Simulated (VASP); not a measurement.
# BP in VASP: single point with PBEsol+D4

Aim: the single point of BP with PBEsol+D4.

Program: VASP 6.6.1. These are calculated values, not measurements. Logs are shortened: lines on timing, memory, paths and dates and some standing lists are left out, and cuts for length are marked.

### Step 1. The cell of the first run

The cell holds a slab with vacuum, 2 atoms: a = 3.160 Å, b = 3.160 Å, c = 21.320 Å, α = 90.00°, β = 90.00°, γ = 120.00°.

### Step 2. Single point, PBEsol+D4

Input file INCAR:

```
SYSTEM = BP
PREC = Accurate ; ENCUT = 420
EDIFF = 1E-6 ; ISMEAR = 0
SIGMA = 0.04 ; LREAL = .False.
LASPH = .True. ; NELM = 120
ALGO = Normal ; ISIF = 2
LWAVE = .False. ; LCHARG = .False.
LDIPOL = .True. ; IDIPOL = 3
DIPOL = 0.5 0.5 0.645 ; GGA = PS
IVDW = 13 ; NBANDS = 11
GGA_COMPAT = .False. ; NELMDL = -8
```

Input file KPOINTS:

```
regular mesh
0
Gamma
  12 12 1
  0 0 0
```

Input file POSCAR:

```
BP
1.0
    3.1603592210      0.0000000000      0.0000000000
   -1.5801796105      2.7369513705      0.0000000000
    0.0000000000      0.0000000000     21.3200000000
B P
1 1
Direct
    0.0000000000      0.0000000000      0.6456342158
    0.3333333333      0.6666666667      0.6449774925
```

Potentials or basis: VASP PAW PBE potentials, release 64 (B, P).

On the command line:

```console
cat potpaw_PBE.64/B/POTCAR potpaw_PBE.64/P/POTCAR > POTCAR
mpirun -np 1 vasp_std > vasp.out
```

OUTCAR:

```text
SYSTEM = BP
   PREC = Accurate
   ENCUT = 420
   EDIFF = 1E-6
   ISMEAR = 0
   LREAL = .False.
   LASPH = .True.
   NELM = 120
   ISIF = 2
   GGA = PS
   IVDW = 13
   NELMDL = -8

 ion  position               nearest neighbor table
   1  0.000  0.000  0.646-   2 1.82   2 1.82   2 1.82
   2  0.333  0.667  0.645-   1 1.82   1 1.82   1 1.82

  LATTYP: Found a hexagonal cell.
 ALAT       =     3.1603592210
 C/A-ratio  =     6.7460685666

  Lattice vectors:

 A1 = (   3.1603592210,   0.0000000000,   0.0000000000)
 A2 = (  -1.5801796105,   2.7369513705,   0.0000000000)
 A3 = (   0.0000000000,   0.0000000000,  21.3200000000)

Analysis of symmetry for initial positions (statically):
=====================================================================
 Subroutine PRICEL returns:
 Original cell was already a primitive cell.

 Routine SETGRP: Setting up the symmetry group for a
 hexagonal supercell.

 Subroutine GETGRP returns: Found  6 space group operations
 (whereof  6 operations were pure point group operations)
 out of a pool of 24 trial point group operations.

The static configuration has the point symmetry C_3v.

Analysis of symmetry for dynamics (positions and initial velocities):
=====================================================================
 Subroutine PRICEL returns:
 Original cell was already a primitive cell.

 Routine SETGRP: Setting up the symmetry group for a
 hexagonal supercell.

 Subroutine GETGRP returns: Found  6 space group operations
 (whereof  6 operations were pure point group operations)
 out of a pool of 24 trial point group operations.

The dynamic configuration has the point symmetry C_3v.

 Subroutine INISYM returns: Found  6 space group operations
 (whereof  6 operations are pure point group operations),
 and found     1 'primitive' translations

----------------------------------------------------------------------------------------

                                     Primitive cell

  volume of cell :     184.4127

  direct lattice vectors                    reciprocal lattice vectors
     3.160359221  0.000000000  0.000000000     0.316419726  0.182685014  0.000000000
    -1.580179611  2.736951370  0.000000000     0.000000000  0.365370028  0.000000000
     0.000000000  0.000000000 21.320000000     0.000000000  0.000000000  0.046904315

  length of vectors
     3.160359221  3.160359221 21.320000000     0.365370028  0.365370028  0.046904315

  position of ions in fractional coordinates (direct lattice)
     0.000000000  0.000000000  0.645634216
     0.333333333  0.666666667  0.644977492

  ion indices of the primitive-cell ions
   primitive index   ion index
                 1           1
                 2           2

----------------------------------------------------------------------------------------

 KPOINTS: regular mesh

Automatic generation of k-mesh.
 Grid dimensions read from file:
 generate k-points for:   12   12    1

 Generating k-lattice:

  Cartesian coordinates                     Fractional coordinates (reciprocal lattice)
     0.026368311  0.015223751  0.000000000     0.083333333 -0.000000000  0.000000000
     0.000000000  0.030447502  0.000000000     0.000000000  0.083333333  0.000000000
     0.000000000  0.000000000  0.046904315     0.000000000  0.000000000  1.000000000

  Length of vectors
     0.030447502  0.030447502  0.046904315

  Shift w.r.t. Gamma in fractional coordinates (k-lattice)
     0.000000000  0.000000000  0.000000000

 Subroutine IBZKPT returns following result:
 ===========================================

 Found     19 irreducible k-points:

 Following reciprocal coordinates:
            Coordinates               Weight
  0.000000  0.000000  0.000000      1.000000
  0.083333  0.000000  0.000000      6.000000
  0.166667  0.000000  0.000000      6.000000
  0.250000 -0.000000  0.000000      6.000000
  0.333333  0.000000  0.000000      6.000000
  0.416667 -0.000000  0.000000      6.000000
[... 11 lines left out ...]
  0.333333  0.250000  0.000000     12.000000
  0.333333  0.333333  0.000000      2.000000
   k-points           NKPTS =     19   k-points in BZ     NKDIM =     19   number of bands    NBANDS=     11
   number of dos      NEDOS =    301   number of ions     NIONS =      2
   total plane-waves  NPLWV =  82944
   dimension x,y,z NGX =    24 NGY =   24 NGZ =  144
   dimension x,y,z NGXF=    48 NGYF=   48 NGZF=  288
   ions per type =               1   1
   NGX,Y,Z   is equivalent  to a cutoff of  12.62, 12.62, 11.23 a.u.
   NGXF,Y,Z  is equivalent  to a cutoff of  25.25, 25.25, 22.46 a.u.
 SYSTEM =  BP
   PREC   = accura    normal or accurate (medium, high low for compatibility)
   ISTART =      0    job   : 0-new  1-cont  2-samecut
   ICHARG =      2    charge: 1-file 2-atom 10-const
   ISPIN  =      1    spin polarized calculation?
   LNONCOLLINEAR =      F non collinear calculations
   LSORBIT =      F    spin-orbit coupling
   LASPH  =      T    aspherical Exc in radial PAW
   ENCUT  =  420.0 eV  30.87 Ry    5.56 a.u.   5.28  5.28 35.63*2*pi/ulx,y,z
   NELM   =    120;   NELMIN=  2; NELMDL= -8     # of ELM steps
   EDIFF  = 0.1E-05   stopping-criterion for ELM
   LREAL  =      F    real-space projection
   EDIFFG = 0.1E-04   stopping-criterion for IOM
   NSW    =      0    number of steps for IOM
   IBRION =     -1    ionic relax: 0-MD 1-quasi-New 2-CG
   NFREE  =      0    steps in history (QN), initial steepest desc. (CG)
   ISIF   =      2    stress and relaxation
   ISYM   =      2    0-nonsym 1-usesym 2-fastsym
   POTIM  = 0.5000    time-step for ionic-motion
   TEBEG  =    0.0;   TEEND  =   0.0 temperature during run
   PSTRESS=    0.0 pullay stress
   NELECT =       8.0000    total number of electrons
   NUPDOWN=      -1.0000    fix difference up-down
   EMIN   =  10.00;   EMAX   =-10.00  energy-range for DOS
   EFERMI =   0.00;   METHOD = LEGACY
   ISMEAR =     0;   SIGMA  =   0.04  broadening in eV -4-tet -1-fermi 0-gaus
   EFERMI_NEDOS =   21; number of points for ismear=-14 and -15
   IALGO  =     38    algorithm
   IMIX   =      4    mixing-type and parameters
     AMIX     =   0.40;   BMIX     =  1.00
     AMIX_MAG =   1.60;   BMIX_MAG =  1.00
  volume/ion in A,a.u.               =      92.21       622.24
  Fermi-wavevector in a.u.,A,eV,Ry     =   0.575230  1.087026  4.502020  0.330889
  Thomas-Fermi vector in A             =   1.617240
   LORBIT       =      0    0 simple, 1 ext, 2 COOP (PROOUT), +10 PAW based schemes
   GGA     = PS    functional components
   LHFCALC =     F    Hartree Fock is set to
   AEXX    =    0.0000 exact exchange contribution
   IVDW    =    13    specifies the selected vdW correction
   LEPSILON=     F    determine dielectric tensor
   LRPA    =     F    only Hartree local field effects (RPA)
 non-spin polarized calculation
 Gauss-broadening in eV      SIGMA  =   0.04
  energy-cutoff  :      420.00
  volume of cell :      184.41
 maximum number of plane-waves:      3627
 NGX is ok and might be reduce to    24
   NGX = 11   NGY = 11   NGZ = 71

 dipolmoment           0.000000      0.000000     -0.000000 electrons x Angstroem

 number of electron       8.0000001 magnetization

 dipolmoment           0.000000      0.000000      0.000435 electrons x Angstroem

 Free energy of the ion-electron system (eV)
  ---------------------------------------------------
  ext. energy  EPLUGINS =         0.00000000
  ---------------------------------------------------
  free energy    TOTEN  =       -12.69343583 eV

  energy without entropy =      -12.69343583  energy(sigma->0) =      -12.69343583

 E-fermi :  -3.3377     XC(G=0):  -2.0422

 val. band max:       -3.5597158781   @ k =   0.3333   0.3333   0.0000
 cond. band min:      -2.7314478543   @ k =   0.3333   0.3333   0.0000
 fundamental gap:      0.8282680238
 Fermi energy:        -3.3376713635

 k-point     1 :       0.0000    0.0000    0.0000
  band No.  band energies     occupation
      1     -17.4931      2.00000
      2      -7.9461      2.00000
      3      -5.1536      2.00000
      4      -5.1536      2.00000
      5       0.1902      0.00000
      6       1.2164      0.00000
      7       1.2164      0.00000
      8       1.3802      0.00000
      9       1.5804      0.00000
     10       2.4844      0.00000
     11       2.5088      0.00000

 k-point     2 :       0.0833    0.0000    0.0000
  band No.  band energies     occupation
      1     -17.3833      2.00000
      2      -7.8266      2.00000
      3      -5.6951      2.00000
      4      -5.3709      2.00000
      5       0.3118      0.00000
      6       1.0421      0.00000
      7       1.5168      0.00000
      8       1.6684      0.00000
      9       1.7231      0.00000
     10       2.6229      0.00000
     11       2.7716      0.00000

 k-point     3 :       0.1667    0.0000    0.0000
  band No.  band energies     occupation
      1     -17.0568      2.00000
      2      -7.4710      2.00000
      3      -6.9830      2.00000
      4      -5.8698      2.00000
      5       0.4862      0.00000
      6       0.8463      0.00000
      7       1.9242      0.00000
      8       2.1415      0.00000
      9       2.8662      0.00000
     10       3.0241      0.00000
     11       3.2428      0.00000
[... 197 lines left out ...]
 k-point    18 :       0.3333    0.2500    0.0000
  band No.  band energies     occupation
      1     -14.1457      2.00000
      2     -11.4837      2.00000
      3      -9.5956      2.00000
      4      -4.1042      2.00000
      5      -2.2362      0.00000
      6       3.0836      0.00000
      7       3.1220      0.00000
      8       4.6083      0.00000
      9       5.7831      0.00000
     10       6.5765      0.00000
     11       6.7301      0.00000

 k-point    19 :       0.3333    0.3333    0.0000
  band No.  band energies     occupation
      1     -13.8673      2.00000
      2     -11.5335      2.00000
      3     -10.0767      2.00000
      4      -3.5597      2.00000
      5      -2.7314      0.00000
      6       2.7098      0.00000
      7       3.9527      0.00000
      8       5.0108      0.00000
      9       6.3749      0.00000
     10       7.4036      0.00000
     11       7.5064      0.00000

------------------------ aborting loop because EDIFF is reached ----------------------------------------

 vacuum level on the upper side and lower side of the slab       (xc-potential included)        -0.124        -0.125

  DFT-D4 for vdW energy calculation

  Edisp (eV):   -0.14298

  FORCE on cell =-STRESS in cart. coord.  units (eV):
  Direction    XX          YY          ZZ          XY          YZ          ZX
  --------------------------------------------------------------------------------------
  -------------------------------------------------------------------------------------
  Total       1.21858     1.21858    -0.00540     0.00000     0.00000     0.00000
  in kB      10.58698    10.58698    -0.04693     0.00000     0.00000     0.00000
  external pressure =        7.04 kB  Pullay stress =        0.00 kB

 VOLUME and BASIS-vectors are now :
 -----------------------------------------------------------------------------
  energy-cutoff  :      420.00
  volume of cell :      184.41
      direct lattice vectors                 reciprocal lattice vectors
     3.160359221  0.000000000  0.000000000     0.316419726  0.182685014  0.000000000
    -1.580179611  2.736951370  0.000000000     0.000000000  0.365370028  0.000000000
     0.000000000  0.000000000 21.320000000     0.000000000  0.000000000  0.046904315

 POSITION                                       TOTAL-FORCE (eV/Angst)
 -----------------------------------------------------------------------------------
      0.00000      0.00000     13.76492        -0.000000      0.000000     -0.033922
     -0.00000      1.82463     13.75092         0.000000     -0.000000      0.033922
 -----------------------------------------------------------------------------------
    total drift:                               -0.000000      0.000000     -0.000023

  FREE ENERGIE OF THE ION-ELECTRON SYSTEM (eV)
  ---------------------------------------------------
  free  energy   TOTEN  =       -12.8364125461 eV

  energy  without entropy=      -12.8364125461  energy(sigma->0) =      -12.83641255

 vacuum level on the upper side and lower side of the slab         1.396         1.389
```

Wall time 86 s (1 thread of AMD EPYC 7R13, shared host); peak memory 0.24 GiB.

What came out:

| Quantity | Value |
| --- | --- |
| Free energy | -12.8364 eV |
| Largest force | 0.034 eV/Å |
| Band gap on the k mesh | 0.83 eV |
| Dispersion energy per atom | -0.071 eV |

Forces in eV/Å, atoms in the order of the input:
```
B    0.000  0.000 -0.034
P    0.000  0.000  0.034
```

Caveat: the PAW data sets were made with another functional, which shifts forces and pressure a little.
